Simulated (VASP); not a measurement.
# ZrH2 (Fm-3m) in VASP: further runs, part 2 of 2

VASP 6.6.1. The steps go on from the part before.

**3. Single point, PBEsol (9.01 Å³/atom)**

This run uses another cell than the first one, of 9.01 Å³/atom.

INCAR

```
SYSTEM = ZrH2
PREC = Accurate
ENCUT = 500
EDIFF = 1E-6
ISMEAR = 0
SIGMA = 0.05
LREAL = .False.
LASPH = .True.
NELM = 120
ALGO = Normal
ISIF = 2
LWAVE = .False.
LCHARG = .False.
GGA = PS
NBANDS = 14
GGA_COMPAT = .False.
```

KPOINTS

```
Automatic mesh
0
Gamma
  12 12 12
  0 0 0
```

POSCAR

```
ZrH2
1.0
    0.0000000000      2.3817785643      2.3817785643
    2.3817785643      0.0000000000      2.3817785643
    2.3817785643      2.3817785643      0.0000000000
Zr H
1 2
Direct
    0.0000000000      0.0000000000      0.0000000000
    0.2500000000      0.2500000000      0.2500000000
    0.7500000000      0.7500000000      0.7500000000
```

Potentials or basis: VASP PAW PBE potentials, release 64 (Zr_sv, H).

On the command line:

```bash
$ cat potpaw_PBE.64/Zr_sv/POTCAR potpaw_PBE.64/H/POTCAR > POTCAR
$ mpirun -np 1 vasp_std > vasp.out
```

OUTCAR:

```text
SYSTEM = ZrH2
   PREC = Accurate
   ENCUT = 500
   EDIFF = 1E-6
   ISMEAR = 0
   LREAL = .False.
   LASPH = .True.
   NELM = 120
   ISIF = 2
   GGA = PS

 ion  position               nearest neighbor table
   1  0.000  0.000  0.000-   2 2.06   3 2.06   3 2.06   3 2.06   3 2.06   2 2.06   2 2.06   2 2.06

   2  0.250  0.250  0.250-   1 2.06   1 2.06   1 2.06   1 2.06
   3  0.750  0.750  0.750-   1 2.06   1 2.06   1 2.06   1 2.06

  LATTYP: Found a face centered cubic cell.
 ALAT       =     4.7635571286

  Lattice vectors:

 A1 = (   0.0000000000,   2.3817785643,   2.3817785643)
 A2 = (   2.3817785643,   0.0000000000,   2.3817785643)
 A3 = (   2.3817785643,   2.3817785643,   0.0000000000)

Analysis of symmetry for initial positions (statically):
=====================================================================
 Subroutine PRICEL returns:
 Original cell was already a primitive cell.

 Routine SETGRP: Setting up the symmetry group for a
 face centered cubic supercell.

 Subroutine GETGRP returns: Found 48 space group operations
 (whereof 48 operations were pure point group operations)
 out of a pool of 48 trial point group operations.

The static configuration has the point symmetry O_h .

Analysis of symmetry for dynamics (positions and initial velocities):
=====================================================================
 Subroutine PRICEL returns:
 Original cell was already a primitive cell.

 Routine SETGRP: Setting up the symmetry group for a
 face centered cubic supercell.

 Subroutine GETGRP returns: Found 48 space group operations
 (whereof 48 operations were pure point group operations)
 out of a pool of 48 trial point group operations.

The dynamic configuration has the point symmetry O_h .

 Subroutine INISYM returns: Found 48 space group operations
 (whereof 48 operations are pure point group operations),
 and found     1 'primitive' translations

----------------------------------------------------------------------------------------

                                     Primitive cell

  volume of cell :      27.0230

[... 124 lines left out ...]
  volume of cell :       27.02
 maximum number of plane-waves:       701
 NGX is ok and might be reduce to    28

 number of electron      14.0000000 magnetization

 Free energy of the ion-electron system (eV)
  ---------------------------------------------------
  ext. energy  EPLUGINS =         0.00000000
  ---------------------------------------------------
  free energy    TOTEN  =       -17.58146170 eV

  energy without entropy =      -17.57928218  energy(sigma->0) =      -17.58037194

 E-fermi :   8.6176     XC(G=0): -11.4243

 val. band max:        8.6168458413   @ k =  -0.1667   0.0833   0.0000
 cond. band min:       8.6287136939   @ k =   0.1667   0.0833   0.0000
 fundamental gap:      0.0118678526
 Fermi energy:         8.6175629947

 k-point     1 :       0.0000    0.0000    0.0000
  band No.  band energies     occupation
      1     -40.4663      2.00000
      2     -18.2274      2.00000
      3     -18.2274      2.00000
      4     -18.2274      2.00000
      5      -1.1130      2.00000
      6       7.3405      2.00000
      7       8.2704      2.00000
      8       8.2704      2.00000
      9       8.2704      2.00000
     10      10.9657      0.00000
     11      10.9657      0.00000
     12      19.7006      0.00000
     13      20.9990      0.00000
     14      20.9990      0.00000
[... 377 lines left out ...]
      1     -40.3687      2.00000
      2     -18.8974      2.00000
      3     -18.4585      2.00000
      4     -18.3429      2.00000
      5       1.6219      2.00000
      6       3.7459      2.00000
      7       7.4833      2.00000
      8       9.0016      0.00000
      9      11.8998      0.00000
     10      12.8907      0.00000
     11      14.7600      0.00000
     12      15.5744      0.00000
     13      17.7204      0.00000
     14      20.4801      0.00000

 [... further k-points ...]

------------------------ aborting loop because EDIFF is reached ----------------------------------------

  FORCE on cell =-STRESS in cart. coord.  units (eV):
  Direction    XX          YY          ZZ          XY          YZ          ZX
  --------------------------------------------------------------------------------------
  -------------------------------------------------------------------------------------
  Total       -0.0107218     -0.0107218     -0.0107218      0.0000000     -0.0000000      0.0000000
  in kB       -0.6356891     -0.6356891     -0.6356891      0.0000000     -0.0000000      0.0000000
  external PRESSURE =      -0.6356891 kB  Pullay stress =       0.0000000 kB

 VOLUME and BASIS-vectors are now :
 -----------------------------------------------------------------------------
  energy-cutoff  :      500.00
  volume of cell :       27.02
      direct lattice vectors                 reciprocal lattice vectors
     0.000000000  2.381778564  2.381778564    -0.209927156  0.209927156  0.209927156
     2.381778564  0.000000000  2.381778564     0.209927156 -0.209927156  0.209927156
     2.381778564  2.381778564  0.000000000     0.209927156  0.209927156 -0.209927156

 POSITION                                       TOTAL-FORCE (eV/Angst)
 -----------------------------------------------------------------------------------
      0.00000      0.00000      0.00000        -0.000000      0.000000     -0.000000
      1.19089      1.19089      1.19089        -0.000000     -0.000000     -0.000000
      3.57267      3.57267      3.57267         0.000000      0.000000      0.000000
 -----------------------------------------------------------------------------------
    total drift:                               -0.000000     -0.000000      0.000000

  FREE ENERGIE OF THE ION-ELECTRON SYSTEM (eV)
  ---------------------------------------------------
  free  energy   TOTEN  =       -17.5814617034 eV

  energy  without entropy=      -17.5792821796  energy(sigma->0) =      -17.58037194
```

OSZICAR:

```text
N       E                     dE             d eps       ncg     rms          rms(c)
DAV:   1     0.844183154473E+02    0.84418E+02   -0.74554E+03  2016   0.962E+02
DAV:   2    -0.156664842312E+02   -0.10008E+03   -0.96344E+02  2586   0.263E+02
DAV:   3    -0.189096559894E+02   -0.32432E+01   -0.32185E+01  2902   0.401E+01
DAV:   4    -0.189541777983E+02   -0.44522E-01   -0.44511E-01  2360   0.440E+00
DAV:   5    -0.189549759001E+02   -0.79810E-03   -0.79810E-03  2886   0.414E-01    0.182E+01
DAV:   6    -0.177878080765E+02    0.11672E+01   -0.91821E-01  2160   0.929E+00    0.699E+00
DAV:   7    -0.175797172999E+02    0.20809E+00   -0.46506E-01  2502   0.566E+00    0.870E-01
DAV:   8    -0.175813007644E+02   -0.15835E-02   -0.41005E-02  2554   0.181E+00    0.541E-01
DAV:   9    -0.175815971093E+02   -0.29634E-03   -0.15601E-03  2608   0.388E-01    0.635E-02
DAV:  10    -0.175814605056E+02    0.13660E-03   -0.11728E-04  2322   0.969E-02    0.349E-02
DAV:  11    -0.175814618889E+02   -0.13833E-05   -0.15463E-05  2502   0.361E-02    0.206E-03
DAV:  12    -0.175814617034E+02    0.18548E-06   -0.51873E-07  1526   0.516E-03
   1 F= -.17581462E+02 E0= -.17580372E+02  d E =-.217952E-02
```

stdout:

```text
POSCAR found type information on POSCAR ZrH
 POSCAR found :  2 types and       3 ions
 scaLAPACK will be used
 -----------------------------------------------------------------------------
|                                                                             |
|                                                                             |
|     You enforced a specific xc type in the INCAR file but a different       |
|     I HOPE YOU KNOW WHAT YOU ARE DOING!                                     |
|                                                                             |
 -----------------------------------------------------------------------------

 LDA part: xc-table for (Slater+PW92), standard interpolation
 POSCAR, INCAR and KPOINTS ok, starting setup
 FFT: planning ... GRIDC
 FFT: planning ... GRID_SOFT
 FFT: planning ... GRID
 WAVECAR not read
 entering main loop
```

Wall time 21 s (1 thread of Intel Xeon 8481C, shared host); peak memory 0.17 GiB.

What came out:

```yaml
Free_energy: -17.5815 eV
Pressure: -0.1 GPa
Band_gap_on_the_k_mesh: zero (bands 7 and 8 overlap by 0.61 eV)
```

Levels at points of the mesh, in eV from the Fermi level:
| k point | band 5 | band 6 | band 7 | band 8 | band 9 | band 10 |
| --- | --- | --- | --- | --- | --- | --- |
| (0.00, 0.00, 0.00) | -9.73 | -1.28 | -0.35 | -0.35 | -0.35 | 2.35 |
| (0.50, 0.00, 0.00) | -7.54 | -4.41 | -0.22 | -0.22 | 3.77 | 3.77 |
| (0.50, 0.50, 0.00) | -6.67 | -4.49 | -3.48 | 3.96 | 4.02 | 4.02 |

Caveat: the PAW data sets were made with another functional, which shifts forces and pressure a little.

**4. Single point, PBEsol**

This run uses another cell than the first one, of 10.74 Å³/atom.

INCAR

```
SYSTEM = ZrH2
  PREC = Accurate
  ENCUT = 500
  EDIFF = 1E-6
  ISMEAR = 0
  SIGMA = 0.05
  LREAL = .FALSE.
  LASPH = .TRUE.
  NELM = 120
  ALGO = Normal
  ISIF = 2
  LWAVE = .FALSE.
  LCHARG = .TRUE.
  GGA = PS
  LELF = .TRUE.
  LVHAR = .TRUE.
  NBANDS = 14
  GGA_COMPAT = .FALSE.
```

KPOINTS

```
Automatic mesh
0
G
  12 12 12
  0 0 0
```

POSCAR

```
ZrH2
1.0
    0.0000000000      2.5259613485      2.5259613485
    2.5259613485      0.0000000000      2.5259613485
    2.5259613485      2.5259613485      0.0000000000
Zr H
1 2
Direct
    0.0000000000      0.0000000000      0.0000000000
    0.2500000000      0.2500000000      0.2500000000
    0.7500000000      0.7500000000      0.7500000000
```

On the command line:

```bash
$ cat potpaw_PBE.64/Zr_sv/POTCAR potpaw_PBE.64/H/POTCAR > POTCAR
$ mpirun -np 1 vasp_std > vasp.out
```

Wall time 25 s (1 thread of Intel Xeon 8481C, shared host); peak memory 0.18 GiB.

The run converged. Its results:

- Free energy: -17.2529 eV
- Pressure: -17.8 GPa
- Band gap on the k mesh: zero (bands 7 and 8 overlap by 0.48 eV)

Levels at points of the mesh, in eV from the Fermi level:
| k point | band 4 | band 5 | band 6 | band 7 | band 8 | band 9 | band 10 | band 11 |
| --- | --- | --- | --- | --- | --- | --- | --- | --- |
| (0.00, 0.00, 0.00) | -27.36 | -8.97 | -1.19 | -0.29 | -0.29 | -0.29 | 1.85 | 1.85 |
| (0.50, 0.00, 0.00) | -27.41 | -6.76 | -4.45 | -0.16 | -0.16 | 2.95 | 2.95 | 4.49 |
| (0.50, 0.50, 0.00) | -27.49 | -5.83 | -4.58 | -2.88 | 3.09 | 3.13 | 3.13 | 5.86 |

Caveat: the cell stands under tension; the PAW data sets were made with another functional, which shifts forces and pressure a little.

**5. Overview**

```csv
cell,gap on the mesh (eV),pressure (GPa)
"a = 3.449 Å, angles 60.0°, 3 atoms",none,-8.9
"a = 3.368 Å, angles 60.0°, 3 atoms",none,-0.1
"a = 3.572 Å, angles 60.0°, 3 atoms",none,-17.8
```

Alike in all rows: task single point; level PBEsol; potentials or basis VASP PAW PBE potentials, release 64 (Zr_sv, H); no spin polarisation; k mesh 12 × 12 × 12; cutoff (eV) 500; smearing gaussian 0.05 eV.

Caveats: the PAW data sets were made with another functional, which shifts forces and pressure a little; the cell stands under tension (at least some runs).

Absolute energies hang on the potentials; compare differences alone.

The gap in the log of VASP goes by the Fermi energy; the results here count the filled bands.